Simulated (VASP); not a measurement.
# Mo16H (a cell with a defect) in VASP: single point with PBE

Aim: the single point of Mo16H (a cell with a defect) with PBE.

All numbers are computed with VASP 6.6.1; they aren't measurements. Logs are shortened: lines on timing, memory, paths and dates and some standing lists are left out, and cuts for length are marked.

## 1. The cell of the first run

The cell holds a defect, 17 atoms: a = 6.300 Å, b = 6.300 Å, c = 6.300 Å, α = 90.00°, β = 90.00°, γ = 90.00°.

## 2. Single point, PBE

INCAR

```
ALGO = Normal ; EDIFF = 1E-6
ENCUT = 520 ; GGA = PE
ISIF = 2 ; ISMEAR = 0
LASPH = T ; LCHARG = F
LREAL = Auto ; LWAVE = F
NBANDS = 126 ; NELM = 100
PREC = Accurate ; SIGMA = 0.1
```

KPOINTS

```
k-points
0
Gamma
  3 3 3
```

POSCAR

```
Mo16H
1.0
    6.3000000000      0.0000000000      0.0000000000
    0.0000000000      6.3000000000      0.0000000000
    0.0000000000      0.0000000000      6.3000000000
Mo H
16 1
Direct
   -0.0002706349      0.0101825397     -0.0107533333
    0.4997293651      0.0013904762     -0.0019374603
   -0.0002817460      0.5019634921     -0.0016633333
   -0.0002811111      0.0010976190      0.4974826984
    0.2506869841      0.2505865079      0.2486647619
    0.4997276190      0.4981409524     -0.0029734921
    0.4997268254      0.0024179365      0.5013022222
    0.7487414286      0.2505917460      0.2486668254
   -0.0002846032      0.4993128571      0.5001438095
    0.2668955556      0.7459298413      0.2535566667
    0.2507898413      0.2520390476      0.7474396825
    0.4997220635      0.4966496825      0.5027930159
    0.7325073016      0.7459239683      0.2535631746
    0.7486330159      0.2520325397      0.7474458730
    0.2506969841      0.7508184127      0.7488958730
    0.7487317460      0.7508169841      0.7488901587
   -0.0002717460      0.8078931746      0.1915682540
```

Potentials or basis: VASP PAW PBE potentials, release 64 (Mo_sv, H).

Command:

```
cat potpaw_PBE.64/Mo_sv/POTCAR potpaw_PBE.64/H/POTCAR > POTCAR
mpirun -np 1 vasp_std > vasp.out
```

OUTCAR:

```text
EDIFF = 1E-6
   ENCUT = 520
   GGA = PE
   ISIF = 2
   ISMEAR = 0
   LASPH = T
   LREAL = Auto
   NELM = 100
   PREC = Accurate

 ion  position               nearest neighbor table
   1  1.000  0.010  0.989-  17 1.80  11 2.67  14 2.67  15 2.73  16 2.73   5 2.73   8 2.73  10 2.89
                            13 2.89   4 3.10   3 3.10   2 3.15   2 3.15   3 3.20   4 3.20
   2  0.500  0.001  0.998-  13 2.71  10 2.71  16 2.72  15 2.72   8 2.72   5 2.72  14 2.73  11 2.73
                             6 3.13   7 3.13   1 3.15   1 3.15   7 3.17   6 3.17
   3  1.000  0.502  0.998-  15 2.73  16 2.73  11 2.73  14 2.73   5 2.74   8 2.74  10 2.79  13 2.79
                             1 3.10   9 3.14   6 3.15   6 3.15   9 3.16   1 3.20
   4  1.000  0.001  0.497-   5 2.73   8 2.73  11 2.74  14 2.74  15 2.74  16 2.74  10 2.79  13 2.79
                             1 3.10   9 3.14   7 3.15   7 3.15   9 3.16   1 3.20
   5  0.251  0.251  0.249-   6 2.72   2 2.72   4 2.73  12 2.73   7 2.73   1 2.73   9 2.73   3 2.74
                            10 3.12   8 3.14  11 3.14  11 3.16   8 3.16  10 3.18
   6  0.500  0.498  0.997-  13 2.68  10 2.68  14 2.71  11 2.71   8 2.72   5 2.72  16 2.73  15 2.73
                            12 3.11   2 3.13   3 3.15   3 3.15   2 3.17  12 3.19
   7  0.500  0.002  0.501-  13 2.68  10 2.68  14 2.71  11 2.71  16 2.72  15 2.72   8 2.73   5 2.73
                            12 3.11   2 3.13   4 3.15   4 3.15   2 3.17  12 3.19
   8  0.749  0.251  0.249-   6 2.72   2 2.72  12 2.73   4 2.73   7 2.73   1 2.73   9 2.73   3 2.74
                            13 3.12   5 3.14  14 3.14  14 3.16   5 3.16  13 3.18
   9  1.000  0.499  0.500-  11 2.71  14 2.71   8 2.73   5 2.73  16 2.73  15 2.73  10 2.77  13 2.77
                             3 3.14   4 3.14  12 3.15  12 3.15   4 3.16   3 3.16
  10  0.267  0.746  0.254-  17 1.77  12 2.66   7 2.68   6 2.68   2 2.71   9 2.77   4 2.79   3 2.79
                             1 2.89  13 2.93  15 3.12   5 3.12   5 3.18  15 3.18  13 3.37
  11  0.251  0.252  0.747-   1 2.67  12 2.69   6 2.71   7 2.71   9 2.71   2 2.73   3 2.73   4 2.74
                            14 3.14   5 3.14  15 3.14  15 3.16   5 3.16  14 3.16
  12  0.500  0.497  0.503-  13 2.66  10 2.66  14 2.69  11 2.69   8 2.73   5 2.73  16 2.73  15 2.73
                             7 3.11   6 3.11   9 3.15   9 3.15   6 3.19   7 3.19
  13  0.733  0.746  0.254-  17 1.77  12 2.66   7 2.68   6 2.68   2 2.71   9 2.77   4 2.79   3 2.79
                             1 2.89  10 2.93  16 3.12   8 3.12   8 3.18  16 3.18  10 3.37
  14  0.749  0.252  0.747-   1 2.67  12 2.69   6 2.71   7 2.71   9 2.71   2 2.73   3 2.73   4 2.74
                            11 3.14   8 3.14  16 3.14  16 3.16   8 3.16  11 3.16
  15  0.251  0.751  0.749-   7 2.72   2 2.72   3 2.73  12 2.73   6 2.73   1 2.73   9 2.73   4 2.74
                            10 3.12  16 3.14  11 3.14  11 3.16  16 3.16  10 3.18
  16  0.749  0.751  0.749-   7 2.72   2 2.72   3 2.73  12 2.73   6 2.73   1 2.73   9 2.73   4 2.74
                            13 3.12  15 3.14  14 3.14  14 3.16  15 3.16  13 3.18
  17  1.000  0.808  0.192-  10 1.77  13 1.77   1 1.80

  LATTYP: Found a simple cubic cell.
 ALAT       =     6.3000000000

  Lattice vectors:

 A1 = (   6.3000000000,   0.0000000000,   0.0000000000)
 A2 = (   0.0000000000,   6.3000000000,   0.0000000000)
 A3 = (   0.0000000000,   0.0000000000,   6.3000000000)

Analysis of symmetry for initial positions (statically):
=====================================================================
 Subroutine PRICEL returns:
 Original cell was already a primitive cell.

 Routine SETGRP: Setting up the symmetry group for a
 simple cubic supercell.

 Subroutine GETGRP returns: Found  1 space group operations
 (whereof  1 operations were pure point group operations)
 out of a pool of 48 trial point group operations.

The static configuration has the point symmetry C_1 .

Analysis of symmetry for dynamics (positions and initial velocities):
=====================================================================
 Subroutine PRICEL returns:
 Original cell was already a primitive cell.

 Routine SETGRP: Setting up the symmetry group for a
 simple cubic supercell.

 Subroutine GETGRP returns: Found  1 space group operations
 (whereof  1 operations were pure point group operations)
 out of a pool of 48 trial point group operations.

The dynamic configuration has the point symmetry C_1 .

 Subroutine INISYM returns: Found  1 space group operations
 (whereof  1 operations are pure point group operations),
 and found     1 'primitive' translations

----------------------------------------------------------------------------------------

                                     Primitive cell

  volume of cell :     250.0470

  direct lattice vectors                    reciprocal lattice vectors
     6.300000000  0.000000000  0.000000000     0.158730159  0.000000000  0.000000000
     0.000000000  6.300000000  0.000000000     0.000000000  0.158730159  0.000000000
     0.000000000  0.000000000  6.300000000     0.000000000  0.000000000  0.158730159
[... 68 lines left out ...]

 Following reciprocal coordinates:
            Coordinates               Weight
  0.000000  0.000000  0.000000      1.000000
  0.333333  0.000000  0.000000      2.000000
  0.000000  0.333333  0.000000      2.000000
  0.000000  0.000000  0.333333      2.000000
  0.333333  0.333333  0.000000      2.000000
  0.000000  0.333333  0.333333      2.000000
  0.333333  0.000000  0.333333      2.000000
 -0.333333  0.333333  0.000000      2.000000
 -0.333333  0.000000  0.333333      2.000000
  0.000000 -0.333333  0.333333      2.000000
  0.333333  0.333333  0.333333      2.000000
 -0.333333  0.333333  0.333333      2.000000
 -0.333333 -0.333333  0.333333      2.000000
  0.333333 -0.333333  0.333333      2.000000
   k-points           NKPTS =     14   k-points in BZ     NKDIM =     14   number of bands    NBANDS=    126
   number of dos      NEDOS =    301   number of ions     NIONS =     17
   total plane-waves  NPLWV = 110592
   dimension x,y,z NGX =    48 NGY =   48 NGZ =   48
   dimension x,y,z NGXF=    96 NGYF=   96 NGZF=   96
   ions per type =              16   1
   NGX,Y,Z   is equivalent  to a cutoff of  12.67, 12.67, 12.67 a.u.
   NGXF,Y,Z  is equivalent  to a cutoff of  25.33, 25.33, 25.33 a.u.
 SYSTEM =  unknown system
   PREC   = accura    normal or accurate (medium, high low for compatibility)
   ISTART =      0    job   : 0-new  1-cont  2-samecut
   ICHARG =      2    charge: 1-file 2-atom 10-const
   ISPIN  =      1    spin polarized calculation?
   LNONCOLLINEAR =      F non collinear calculations
   LSORBIT =      F    spin-orbit coupling
   LASPH  =      T    aspherical Exc in radial PAW
   ENCUT  =  520.0 eV  38.22 Ry    6.18 a.u.  11.71 11.71 11.71*2*pi/ulx,y,z
   NELM   =    100;   NELMIN=  2; NELMDL= -5     # of ELM steps
   EDIFF  = 0.1E-05   stopping-criterion for ELM
   LREAL  =      T    real-space projection
   EDIFFG = 0.1E-04   stopping-criterion for IOM
   NSW    =      0    number of steps for IOM
   IBRION =     -1    ionic relax: 0-MD 1-quasi-New 2-CG
   NFREE  =      0    steps in history (QN), initial steepest desc. (CG)
   ISIF   =      2    stress and relaxation
   ISYM   =      2    0-nonsym 1-usesym 2-fastsym
   POTIM  = 0.5000    time-step for ionic-motion
   TEBEG  =    0.0;   TEEND  =   0.0 temperature during run
   PSTRESS=    0.0 pullay stress
   NELECT =     225.0000    total number of electrons
   NUPDOWN=      -1.0000    fix difference up-down
   EMIN   =  10.00;   EMAX   =-10.00  energy-range for DOS
   EFERMI =   0.00;   METHOD = LEGACY
   ISMEAR =     0;   SIGMA  =   0.10  broadening in eV -4-tet -1-fermi 0-gaus
   EFERMI_NEDOS =   21; number of points for ismear=-14 and -15
   IALGO  =     38    algorithm
   IMIX   =      4    mixing-type and parameters
     AMIX     =   0.40;   BMIX     =  1.00
     AMIX_MAG =   1.60;   BMIX_MAG =  1.00
  volume/ion in A,a.u.               =      14.71        99.26
  Fermi-wavevector in a.u.,A,eV,Ry     =   1.580502  2.986716 33.987182  2.497987
  Thomas-Fermi vector in A             =   2.680720
   LORBIT       =      0    0 simple, 1 ext, 2 COOP (PROOUT), +10 PAW based schemes
   GGA     = PE    functional components
   LHFCALC =     F    Hartree Fock is set to
   AEXX    =    0.0000 exact exchange contribution
   IVDW    =     0    specifies the selected vdW correction
   LEPSILON=     F    determine dielectric tensor
   LRPA    =     F    only Hartree local field effects (RPA)
 non-spin polarized calculation
 Gauss-broadening in eV      SIGMA  =   0.10
  energy-cutoff  :      520.00
  volume of cell :      250.05
 maximum number of plane-waves:      6763
   NGX = 23   NGY = 23   NGZ = 23

 number of electron     225.0000016 magnetization

 Free energy of the ion-electron system (eV)
  ---------------------------------------------------
  ext. energy  EPLUGINS =         0.00000000
  ---------------------------------------------------
  free energy    TOTEN  =      -177.65945510 eV

  energy without entropy =     -177.58440455  energy(sigma->0) =     -177.62192982

 E-fermi :  12.7777     XC(G=0): -13.4254

 val. band max:       12.7696534420   @ k =   0.0000   0.3333   0.3333
 cond. band min:      12.7932907502   @ k =   0.3333   0.0000   0.0000
 fundamental gap:      0.0236373083
 Fermi energy:        12.7776912498

 k-point     1 :       0.0000    0.0000    0.0000
  band No.  band energies     occupation
      1     -48.6142      2.00000
      2     -48.3994      2.00000
      3     -48.3778      2.00000
      4     -48.3692      2.00000
      5     -48.3675      2.00000
      6     -48.3610      2.00000
[... 1767 lines left out ...]
    123      14.0183      0.00000
    124      14.1043      0.00000
 [bands above 124 left out]

------------------------ aborting loop because EDIFF is reached ----------------------------------------

  FORCE on cell =-STRESS in cart. coord.  units (eV):
  Direction    XX          YY          ZZ          XY          YZ          ZX
  --------------------------------------------------------------------------------------
  -------------------------------------------------------------------------------------
  Total       13.3623087      8.7418405      8.7422832     -0.0012683     -1.2738732      0.0009458
  in kB       85.6190558     56.0133843     56.0162207     -0.0081264     -8.1623484      0.0060605
  external PRESSURE =      65.8828869 kB  Pullay stress =       0.0000000 kB

 VOLUME and BASIS-vectors are now :
 -----------------------------------------------------------------------------
  energy-cutoff  :      520.00
  volume of cell :      250.05
      direct lattice vectors                 reciprocal lattice vectors
     6.300000000  0.000000000  0.000000000     0.158730159  0.000000000  0.000000000
     0.000000000  6.300000000  0.000000000     0.000000000  0.158730159  0.000000000
     0.000000000  0.000000000  6.300000000     0.000000000  0.000000000  0.158730159

 POSITION                                       TOTAL-FORCE (eV/Angst)
 -----------------------------------------------------------------------------------
      6.29830      0.06415      6.23225         0.000230      0.034431     -0.031055
      3.14830      0.00876      6.28779        -0.000802      0.018181     -0.017868
      6.29823      3.16237      6.28952         0.000699      0.021458      0.001535
      6.29823      0.00691      3.13414         0.000293     -0.000038     -0.020882
      1.57933      1.57869      1.56659         0.002894     -0.031509      0.013844
      3.14828      3.13829      6.28127        -0.001154     -0.011547      0.004490
[... 9 lines left out ...]
      4.71701      4.73015      4.71801        -0.002149     -0.015296      0.030910
      6.29829      5.08973      1.20688        -0.002443     -0.032396      0.032238
 -----------------------------------------------------------------------------------
    total drift:                                0.000989      0.001538      0.001982

  FREE ENERGIE OF THE ION-ELECTRON SYSTEM (eV)
  ---------------------------------------------------
  free  energy   TOTEN  =      -177.6594550986 eV

  energy  without entropy=     -177.5844045452  energy(sigma->0) =     -177.62192982
```

Run time: 25 min. Hardware: 1 thread of Intel Xeon 8259CL, shared host; peak memory 0.49 GiB.

What came out:

* Free energy: -177.6595 eV
* Pressure: 6.6 GPa
* Largest force: 0.046 eV/Å
* Band gap on the k mesh: zero (an odd number of electrons rules out a gap without spin polarisation)

Forces in eV/Å, atoms in the order of the input:
```
Mo   0.000  0.034 -0.031
Mo  -0.001  0.018 -0.018
Mo   0.001  0.021  0.002
Mo   0.000  0.000 -0.021
Mo   0.003 -0.032  0.014
Mo  -0.001 -0.012  0.004
Mo  -0.001 -0.003  0.013
Mo  -0.003 -0.032  0.014
Mo   0.001  0.020 -0.020
Mo  -0.007  0.004 -0.005
Mo  -0.007  0.012 -0.013
Mo  -0.001  0.015 -0.014
Mo   0.011  0.005 -0.005
Mo   0.007  0.012 -0.014
Mo   0.002 -0.015  0.030
Mo  -0.002 -0.015  0.031
H   -0.002 -0.032  0.032
```

The gap in the log of VASP goes by the Fermi energy; the results here count the filled bands.